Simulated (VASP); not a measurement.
# BN (P6_3mc) in VASP: single point with r2SCAN+rVV10

Aim: the single point of BN with r2SCAN+rVV10.

Program: VASP 6.6.1. These are calculated values, not measurements. Logs are shortened: lines on timing, memory, paths and dates and some standing lists are left out, and cuts for length are marked.

## (1) The cell of the first run

Symmetry: P6_3mc, No. 186, hexagonal system. The conventional cell has a = 2.541 Å, b = 2.541 Å, c = 4.204 Å, α = 90.00°, β = 90.00°, γ = 120.00°. B (site symmetry 3m) has 4 N at 1.56 to 1.57 Å within 2.1 Å. N (site symmetry 3m) has 4 B at 1.56 to 1.57 Å within 2.1 Å.

## (2) Single point, r2SCAN+rVV10

Input file POSCAR:

```
BN
1.0
    2.5412056186      0.0000000000      0.0000000000
   -1.2706028093      2.2007486219      0.0000000000
    0.0000000000      0.0000000000      4.2038595077
B N
2 2
Direct
    0.3333333333      0.6666666667      0.0012243168
    0.6666666667      0.3333333333      0.5012243168
    0.3333333333      0.6666666667      0.3757756832
    0.6666666667      0.3333333333      0.8757756832
```

Input file INCAR.step1:

```
SYSTEM = BN
ALGO = Normal
EDIFF = 1E-5
ENCUT = 660
GGA = PE
GGA_COMPAT = .FALSE.
ISMEAR = 0
LASPH = .TRUE.
LCHARG = .FALSE.
LREAL = .FALSE.
LWAVE = .TRUE.
NBANDS = 16
NELM = 120
PREC = Accurate
SIGMA = 0.02
```

Input file INCAR.step2:

```
SYSTEM = BN
ALGO = Normal
BPARAM = 11.95
CPARAM = 0.0093
EDIFF = 1E-6
ENCUT = 660
GGA_COMPAT = .FALSE.
ISIF = 2
ISMEAR = 0
ISTART = 1
IVDW_NL = 2
LASPH = .TRUE.
LCHARG = .FALSE.
LMIXTAU = .TRUE.
LREAL = .FALSE.
LUSE_VDW = .TRUE.
LWAVE = .FALSE.
METAGGA = R2SCAN
NBANDS = 16
NELM = 120
PREC = Accurate
SIGMA = 0.02
```

Input file KPOINTS:

```
k-points
0
G
  12 12 6
  0 0 0
```

Potentials or basis: VASP PAW PBE potentials, release 64 (B, N).

Command:

```
cat potpaw_PBE.64/B/POTCAR potpaw_PBE.64/N/POTCAR > POTCAR
cp INCAR.step1 INCAR
mpirun -np 1 vasp_std > vasp.out
cp INCAR.step2 INCAR
mpirun -np 1 vasp_std > vasp.out
```

OUTCAR:

```text
SYSTEM = BN
   BPARAM = 11.95
   EDIFF = 1E-6
   ENCUT = 660
   ISIF = 2
   ISMEAR = 0
   ISTART = 1
   IVDW_NL = 2
   LASPH = .TRUE.
   LREAL = .FALSE.
   METAGGA = R2SCAN
   NELM = 120
   PREC = Accurate

 ion  position               nearest neighbor table
   1  0.333  0.667  0.001-   4 1.56   4 1.56   4 1.56   3 1.57
   2  0.667  0.333  0.501-   3 1.56   3 1.56   3 1.56   4 1.57
   3  0.333  0.667  0.376-   2 1.56   2 1.56   2 1.56   1 1.57
   4  0.667  0.333  0.876-   1 1.56   1 1.56   1 1.56   2 1.57

  LATTYP: Found a hexagonal cell.
 ALAT       =     2.5412056186
 C/A-ratio  =     1.6542775905

  Lattice vectors:

 A1 = (   2.5412056186,   0.0000000000,   0.0000000000)
 A2 = (  -1.2706028093,   2.2007486219,   0.0000000000)
 A3 = (   0.0000000000,   0.0000000000,   4.2038595077)

Analysis of symmetry for initial positions (statically):
=====================================================================
 Subroutine PRICEL returns:
 Original cell was already a primitive cell.

 Routine SETGRP: Setting up the symmetry group for a
 hexagonal supercell.

 Subroutine GETGRP returns: Found 12 space group operations
 (whereof  6 operations were pure point group operations)
 out of a pool of 24 trial point group operations.

The static configuration has the point symmetry C_3v.
 The point group associated with its full space group is C_6v.

Analysis of symmetry for dynamics (positions and initial velocities):
=====================================================================
 Subroutine PRICEL returns:
 Original cell was already a primitive cell.

 Routine SETGRP: Setting up the symmetry group for a
 hexagonal supercell.

 Subroutine GETGRP returns: Found 12 space group operations
 (whereof  6 operations were pure point group operations)
 out of a pool of 24 trial point group operations.

The dynamic configuration has the point symmetry C_3v.
 The point group associated with its full space group is C_6v.

 Subroutine INISYM returns: Found 12 space group operations
 (whereof  6 operations are pure point group operations),
 and found     1 'primitive' translations

----------------------------------------------------------------------------------------

                                     Primitive cell

  volume of cell :      23.5103

  direct lattice vectors                    reciprocal lattice vectors
     2.541205619  0.000000000  0.000000000     0.393514005  0.227195417  0.000000000
    -1.270602809  2.200748622  0.000000000     0.000000000  0.454390833  0.000000000
     0.000000000  0.000000000  4.203859508     0.000000000  0.000000000  0.237876646

  length of vectors
     2.541205619  2.541205619  4.203859508     0.454390833  0.454390833  0.237876646

  position of ions in fractional coordinates (direct lattice)
     0.333333333  0.666666667  0.001224317
     0.666666667  0.333333333  0.501224317
     0.333333333  0.666666667  0.375775683
     0.666666667  0.333333333  0.875775683

  ion indices of the primitive-cell ions
   primitive index   ion index
                 1           1
                 2           2
                 3           3
                 4           4

----------------------------------------------------------------------------------------

 KPOINTS: k-points

Automatic generation of k-mesh.
 Grid dimensions read from file:
 generate k-points for:   12   12    6

 Generating k-lattice:

  Cartesian coordinates                     Fractional coordinates (reciprocal lattice)
     0.032792834  0.018932951  0.000000000     0.083333333  0.000000000  0.000000000
     0.000000000  0.037865903  0.000000000     0.000000000  0.083333333  0.000000000
     0.000000000  0.000000000  0.039646108     0.000000000  0.000000000  0.166666667

  Length of vectors
     0.037865903  0.037865903  0.039646108

  Shift w.r.t. Gamma in fractional coordinates (k-lattice)
     0.000000000  0.000000000  0.000000000

 Subroutine IBZKPT returns following result:
 ===========================================

 Found     76 irreducible k-points:

 Following reciprocal coordinates:
            Coordinates               Weight
  0.000000  0.000000  0.000000      1.000000
  0.083333  0.000000  0.000000      6.000000
  0.166667 -0.000000  0.000000      6.000000
  0.250000  0.000000  0.000000      6.000000
  0.333333 -0.000000  0.000000      6.000000
  0.416667  0.000000  0.000000      6.000000
[... 16 lines left out ...]
  0.250000  0.000000  0.166667     12.000000
  0.333333 -0.000000  0.166667     12.000000
 [... further k-points ...]
   k-points           NKPTS =     76   k-points in BZ     NKDIM =     76   number of bands    NBANDS=     16
   number of dos      NEDOS =    301   number of ions     NIONS =      4
   total plane-waves  NPLWV =  20736
   dimension x,y,z NGX =    24 NGY =   24 NGZ =   36
   dimension x,y,z NGXF=    48 NGYF=   48 NGZF=   72
   ions per type =               2   2
   NGX,Y,Z   is equivalent  to a cutoff of  15.70, 15.70, 14.24 a.u.
   NGXF,Y,Z  is equivalent  to a cutoff of  31.40, 31.40, 28.47 a.u.
 SYSTEM =  BN
   PREC   = accura    normal or accurate (medium, high low for compatibility)
   ISTART =      1    job   : 0-new  1-cont  2-samecut
   ICHARG =      0    charge: 1-file 2-atom 10-const
   ISPIN  =      1    spin polarized calculation?
   LNONCOLLINEAR =      F non collinear calculations
   LSORBIT =      F    spin-orbit coupling
   LASPH  =      T    aspherical Exc in radial PAW
   ENCUT  =  660.0 eV  48.51 Ry    6.96 a.u.   5.32  5.32  8.81*2*pi/ulx,y,z
   NELM   =    120;   NELMIN=  2; NELMDL=  0     # of ELM steps
   EDIFF  = 0.1E-05   stopping-criterion for ELM
   LREAL  =      F    real-space projection
   EDIFFG = 0.1E-04   stopping-criterion for IOM
   NSW    =      0    number of steps for IOM
   IBRION =     -1    ionic relax: 0-MD 1-quasi-New 2-CG
   NFREE  =      0    steps in history (QN), initial steepest desc. (CG)
   ISIF   =      2    stress and relaxation
   ISYM   =      2    0-nonsym 1-usesym 2-fastsym
   POTIM  = 0.5000    time-step for ionic-motion
   TEBEG  =    0.0;   TEEND  =   0.0 temperature during run
   PSTRESS=    0.0 pullay stress
   NELECT =      16.0000    total number of electrons
   NUPDOWN=      -1.0000    fix difference up-down
   EMIN   =  10.00;   EMAX   =-10.00  energy-range for DOS
   EFERMI =   0.00;   METHOD = LEGACY
   ISMEAR =     0;   SIGMA  =   0.02  broadening in eV -4-tet -1-fermi 0-gaus
   EFERMI_NEDOS =   21; number of points for ismear=-14 and -15
   IALGO  =     38    algorithm
   IMIX   =      4    mixing-type and parameters
     AMIX     =   0.40;   BMIX     =  1.00
     AMIX_MAG =   1.60;   BMIX_MAG =  1.00
  volume/ion in A,a.u.               =       5.88        39.66
  Fermi-wavevector in a.u.,A,eV,Ry     =   1.439998  2.721202 28.212978  2.073595
  Thomas-Fermi vector in A             =   2.558792
   LORBIT       =      0    0 simple, 1 ext, 2 COOP (PROOUT), +10 PAW based schemes
   METAGGA = R2SCAN    functional components
   LHFCALC =     F    Hartree Fock is set to
   AEXX    =    0.0000 exact exchange contribution
   IVDW_NL    =     2    kernel type
   BPARAM     =11.9500
   IVDW    =     0    specifies the selected vdW correction
   LEPSILON=     F    determine dielectric tensor
   LRPA    =     F    only Hartree local field effects (RPA)
 non-spin polarized calculation
 Gauss-broadening in eV      SIGMA  =   0.02
  energy-cutoff  :      660.00
  volume of cell :       23.51
 maximum number of plane-waves:       922
 NGX is ok and might be reduce to    24

 number of electron      16.0000001 magnetization

 Free energy of the ion-electron system (eV)
  ---------------------------------------------------
  ext. energy  EPLUGINS =         0.00000000
  ---------------------------------------------------
  free energy    TOTEN  =       -38.07248521 eV

  energy without entropy =      -38.07248521  energy(sigma->0) =      -38.07248521

 E-fermi :   7.6650     XC(G=0): -13.6960

 val. band max:        7.4697659587   @ k =   0.0000   0.0000   0.0000
 cond. band min:      13.1274165322   @ k =   0.3333   0.3333   0.0000
 fundamental gap:      5.6576505735
 Fermi energy:         7.6650012605

 k-point     1 :       0.0000    0.0000    0.0000
  band No.  band energies     occupation
      1     -14.0745      2.00000
      2      -9.8125      2.00000
      3      -3.9138      2.00000
      4       5.2514      2.00000
      5       5.2514      2.00000
      6       7.1932      2.00000
[... 8 lines left out ...]
     15      20.2531      0.00000
     16      24.9167      0.00000

 k-point     2 :       0.0833    0.0000    0.0000
  band No.  band energies     occupation
      1     -13.9172      2.00000
      2      -9.6922      2.00000
      3      -3.7576      2.00000
      4       4.5235      2.00000
      5       4.9555      2.00000
      6       6.8623      2.00000
[... 8 lines left out ...]
     15      20.7282      0.00000
     16      24.6391      0.00000

 k-point     3 :       0.1667   -0.0000    0.0000
  band No.  band energies     occupation
      1     -13.4507      2.00000
      2      -9.3486      2.00000
      3      -3.2949      2.00000
      4       2.7763      2.00000
      5       4.2607      2.00000
      6       5.3688      2.00000
[... 8 lines left out ...]
     15      21.9677      0.00000
     16      23.8253      0.00000

 k-point     4 :       0.2500    0.0000    0.0000
  band No.  band energies     occupation
      1     -12.6939      2.00000
      2      -8.8480      2.00000
      3      -2.5480      2.00000
      4       0.7129      2.00000
      5       3.4823      2.00000
      6       3.5036      2.00000
[... 8 lines left out ...]
     15      23.5790      0.00000
     16      24.0009      0.00000

 k-point     5 :       0.3333   -0.0000    0.0000
  band No.  band energies     occupation
      1     -11.6932      2.00000
      2      -8.3641      2.00000
      3      -1.5758      2.00000
      4      -1.1246      2.00000
      5       1.6445      2.00000
      6       2.8268      2.00000
[... 8 lines left out ...]
     15      24.4519      0.00000
     16      25.1477      0.00000

 k-point     6 :       0.4167    0.0000    0.0000
  band No.  band energies     occupation
      1     -10.5737      2.00000
      2      -8.2520      2.00000
      3      -2.2412      2.00000
      4      -0.5723      2.00000
      5       0.1684      2.00000
      6       2.4010      2.00000
[... 8 lines left out ...]
     15      24.8364      0.00000
     16      26.2828      0.00000
[... 267 lines left out ...]
 k-point    21 :       0.0833    0.0000    0.1667
  band No.  band energies     occupation
      1     -13.7449      2.00000
      2     -10.2491      2.00000
      3      -2.8976      2.00000
      4       4.6536      2.00000
      5       5.0838      2.00000
      6       6.0600      2.00000
[... 8 lines left out ...]
     15      20.3950      0.00000
     16      24.2912      0.00000

 k-point    22 :       0.1667   -0.0000    0.1667
  band No.  band energies     occupation
      1     -13.2811      2.00000
      2      -9.8762      2.00000
      3      -2.4901      2.00000
      4       2.9290      2.00000
      5       4.3987      2.00000
      6       4.9066      2.00000
[... 8 lines left out ...]
     15      21.6280      0.00000
     16      23.8646      0.00000

 k-point    23 :       0.2500    0.0000    0.1667
  band No.  band energies     occupation
      1     -12.5298      2.00000
      2      -9.3161      2.00000
      3      -1.8974      2.00000
      4       0.9458      2.00000
      5       3.0507      2.00000
      6       3.6280      2.00000
[... 8 lines left out ...]
     15      23.2148      0.00000
     16      24.1056      0.00000

 k-point    24 :       0.3333   -0.0000    0.1667
  band No.  band energies     occupation
      1     -11.5398      2.00000
      2      -8.7193      2.00000
      3      -1.7519      2.00000
      4      -0.2307      2.00000
      5       1.1828      2.00000
      6       2.9774      2.00000
[... 8 lines left out ...]
     15      24.7277      0.00000
     16      24.9986      0.00000

 [... further k-points ...]
[... 5 lines left out ...]
  --------------------------------------------------------------------------------------
  -------------------------------------------------------------------------------------
  Total        0.2228780      0.2228780      0.2186085      0.0000000      0.0000000      0.0000000
  in kB       15.1886540     15.1886540     14.8977018      0.0000000      0.0000000      0.0000000
  external PRESSURE =      15.0916700 kB  Pullay stress =       0.0000000 kB

 VOLUME and BASIS-vectors are now :
 -----------------------------------------------------------------------------
  energy-cutoff  :      660.00
  volume of cell :       23.51
      direct lattice vectors                 reciprocal lattice vectors
     2.541205619  0.000000000  0.000000000     0.393514005  0.227195417  0.000000000
    -1.270602809  2.200748622  0.000000000     0.000000000  0.454390833  0.000000000
     0.000000000  0.000000000  4.203859508     0.000000000  0.000000000  0.237876646

 POSITION                                       TOTAL-FORCE (eV/Angst)
 -----------------------------------------------------------------------------------
     -0.00000      1.46717      0.00515         0.000000      0.000000      0.004664
      1.27060      0.73358      2.10708        -0.000000      0.000000      0.004664
     -0.00000      1.46717      1.57971         0.000000     -0.000000     -0.004664
      1.27060      0.73358      3.68164        -0.000000      0.000000     -0.004664
 -----------------------------------------------------------------------------------
    total drift:                               -0.000000      0.000000      0.000278

  FREE ENERGIE OF THE ION-ELECTRON SYSTEM (eV)
  ---------------------------------------------------
  free  energy   TOTEN  =       -38.0724852095 eV

  energy  without entropy=      -38.0724852095  energy(sigma->0) =      -38.07248521
```

It took 2.4 min on 1 thread of Intel Xeon (Emerald Rapids), shared host; peak memory 0.27 GiB.

Results:

```yaml
Free_energy: -38.0725 eV
Pressure: 1.5 GPa
Largest_force: 0.005 eV/Å
Band_gap_on_the_k_mesh: 5.66 eV (least direct gap 8.98 eV)
```

Forces on the atoms (eV/Å):
```
B    0.000  0.000  0.005
B    0.000  0.000  0.005
N    0.000  0.000 -0.005
N    0.000  0.000 -0.005
```

Levels at points of the mesh, in eV from the valence-band top:
```tsv
k point	band 5	band 6	band 7	band 8	band 9	band 10	band 11	band 12
(0.00, 0.00, 0.00)	-2.22	-0.28	0.00	0.00	9.08	9.08	9.31	10.24
(0.50, 0.00, 0.00)	-7.24	-5.22	-4.57	-2.21	7.27	8.57	11.38	12.23
(0.00, 0.00, 0.50)	-1.23	-1.23	-1.23	-1.23	10.26	10.26	10.69	10.69
(0.50, 0.00, 0.50)	-3.94	-3.94	-3.74	-3.74	7.17	7.17	10.71	10.71
```

Caveat: the PAW data sets were made with another functional, which shifts forces and pressure a little. A k mesh can miss the band edges.
